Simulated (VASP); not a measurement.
# ZnSnN2: single point with r2SCAN

The system is ZnSnN2.

```
CELL_PARAMETERS angstrom
6.41312 0.00000 0.00000
0.00000 6.41312 0.00000
0.00000 0.00000 8.62845
ATOMIC_POSITIONS crystal
Zn 0.99066 0.98669 0.00460
Zn 0.99846 0.00464 0.50160
Zn 0.99638 0.50347 0.00017
Zn 0.00394 0.49918 0.49644
Zn 0.50363 0.00263 0.99726
Zn 0.50249 0.00216 0.49667
Zn 0.50287 0.49824 0.99909
Zn 0.50766 0.50616 0.50356
N 0.00303 0.99453 0.25629
N 0.24400 0.25407 0.00142
N 0.00488 0.99357 0.74543
N 0.24046 0.24980 0.51331
N 0.99485 0.48367 0.25368
N 0.24168 0.74584 0.00176
N 0.99433 0.49885 0.74249
N 0.26384 0.72438 0.50050
N 0.48539 0.98297 0.24953
N 0.75083 0.24219 0.99866
N 0.52143 0.00486 0.74976
N 0.75795 0.26255 0.50533
N 0.50405 0.50139 0.24965
N 0.74274 0.74523 0.01001
N 0.49890 0.50383 0.74143
N 0.75163 0.75209 0.49942
Sn 0.25096 0.24976 0.24670
Sn 0.25090 0.24779 0.74677
Sn 0.24974 0.76129 0.25231
Sn 0.24689 0.74636 0.74926
Sn 0.74826 0.24987 0.25100
Sn 0.75544 0.25061 0.74775
Sn 0.74802 0.75041 0.24828
Sn 0.74611 0.75330 0.75169
```

- Program: VASP 6.6.1
- Task: single point
- Functional: r2SCAN
- Potentials or basis: VASP PAW PBE potentials, release 64 (Zn, N, Sn_d)
- Cutoff: 520 eV
- k mesh: 2 × 2 × 2
- Occupations: fermi-dirac, width 0.069 eV
- Spin: no spin polarisation

```json
{"Pressure": "2.2 GPa", "Largest force": "2.399 eV/Å", "Band gap on the k mesh": "0.02 eV"}
```

Forces in eV/Å, atoms in the order of the input:
```
Zn   0.376  0.416 -0.414
Zn  -0.149 -0.021 -0.053
Zn   0.248 -0.294  0.067
Zn  -0.005  0.124  0.184
Zn  -0.219  0.089  0.079
Zn   0.051 -0.084  0.482
Zn  -0.263 -0.082  0.076
Zn  -0.029 -0.098 -0.575
N   -0.402  0.224 -0.145
N    0.310 -0.180 -0.722
N   -0.024 -0.029  0.455
N    0.489 -0.840 -2.193
N    0.375  0.604 -0.319
N   -0.044  0.171 -0.327
N    0.069  0.241  0.852
N   -0.338  0.772 -0.108
N    1.109  1.652  0.140
N   -0.081 -0.035  0.274
N   -1.130 -0.286  0.039
N   -0.610 -0.528 -1.129
N   -0.364 -0.754  0.010
N    0.189  0.030 -1.351
N    0.194 -0.054  1.216
N    0.148  0.476 -0.287
Sn  -0.191  0.675  0.519
Sn   0.121  0.093  1.604
Sn  -0.441 -1.808  0.029
Sn  -0.018 -0.046  0.024
Sn   0.183  0.381  0.115
Sn  -0.083  0.192  0.463
Sn   0.110 -0.564  1.301
Sn   0.416 -0.435 -0.304
```

Stress tensor (GPa, compression positive):
```
 2.51  0.55 -0.03
 0.55  2.39 -0.09
-0.03 -0.09  1.70
```

Levels at points of the mesh, in eV from the valence-band top:
| k point | band 141 | band 142 | band 143 | band 144 | band 145 | band 146 | band 147 | band 148 |
| --- | --- | --- | --- | --- | --- | --- | --- | --- |
| (0.00, 0.00, 0.00) | -0.32 | -0.32 | -0.02 | 0.00 | 0.02 | 0.03 | 2.25 | 2.35 |
| (0.50, 0.00, 0.00) | -0.75 | -0.70 | -0.57 | -0.56 | 1.08 | 1.16 | 1.28 | 1.34 |
| (0.00, 0.50, 0.00) | -0.72 | -0.70 | -0.63 | -0.51 | 1.05 | 1.19 | 1.25 | 1.35 |
| (0.50, 0.50, 0.00) | -0.23 | -0.17 | -0.12 | -0.07 | 2.16 | 2.26 | 2.31 | 2.44 |
| (0.00, 0.00, 0.50) | -0.21 | -0.20 | -0.16 | -0.11 | 0.62 | 0.74 | 0.85 | 0.97 |
| (0.50, 0.00, 0.50) | -0.86 | -0.68 | -0.65 | -0.62 | 1.68 | 1.73 | 1.91 | 1.98 |
| (0.00, 0.50, 0.50) | -0.82 | -0.76 | -0.70 | -0.54 | 1.60 | 1.80 | 1.90 | 2.01 |
| (0.50, 0.50, 0.50) | -1.16 | -1.05 | -1.02 | -0.97 | 2.74 | 2.97 | 3.03 | 3.16 |

It took 3.6 min on 1 × NVIDIA H100 80GB with 1 thread of AMD EPYC 7R13 Processor (Zen 3), on a shared host, peak memory 1.6 GiB.

Caveat: the k points lie up to 0.49 Å⁻¹ apart; the smearing spreads over this small gap; the atoms stand as in a frame of molecular dynamics; semilocal functionals underestimate gaps, and a narrow one can read as zero; the PAW data sets were made with another functional, which shifts forces and pressure a little; spin-orbit coupling is left out, which moves the levels of the heavy elements.
